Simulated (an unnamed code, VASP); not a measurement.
## One calculation of Rb2HgPdCl6, two programs

```xyz
10
Lattice="0.0000 7.4592 0.0000 7.4592 0.0000 0.0000 3.7296 3.7296 -5.4569" Properties=species:S:1:pos:R:3 pbc="T T T"
Pd    0.0000    0.0000    0.0000
Hg    3.7296    3.7296    0.0000
Cl    3.7296    3.7296   -2.3137
Cl    7.4592    7.4592   -3.1432
Cl    1.6261    1.6261    0.0000
Cl    5.8331    1.6261    0.0000
Cl    5.8331    5.8331    0.0000
Cl    1.6261    5.8331    0.0000
Rb    3.7296    7.4592   -2.7284
Rb    7.4592    3.7296   -2.7284
```

Alike in both runs: task single point; functional PBE; k mesh 5 × 5 × 5; occupations fermi-dirac, width 0.1213 eV; no spin polarisation.

|  | VASP | unnamed code |
| --- | --- | --- |
| version | VASP 6.6.1 | unnamed code |
| potentials or method | VASP PAW PBE potentials, release 64 (Pd_sv_GW, Hg_sv_GW, Cl, Rb_sv) | PAW plane waves |
| plane-wave cutoff (eV) | 630 | 420 |
| valence electrons in the cell | 98 | 98 |

The unnamed code gave:

| Item | Value |
| --- | --- |
| pressure (GPa) | 1.1 |
| rms of the force components (eV/Å) | 0.162 |

Problem. Which values does VASP return?

Solution. Pressure (GPa): 1.0; rms of the force components (eV/Å): 0.153.

Spin-orbit coupling is off throughout.
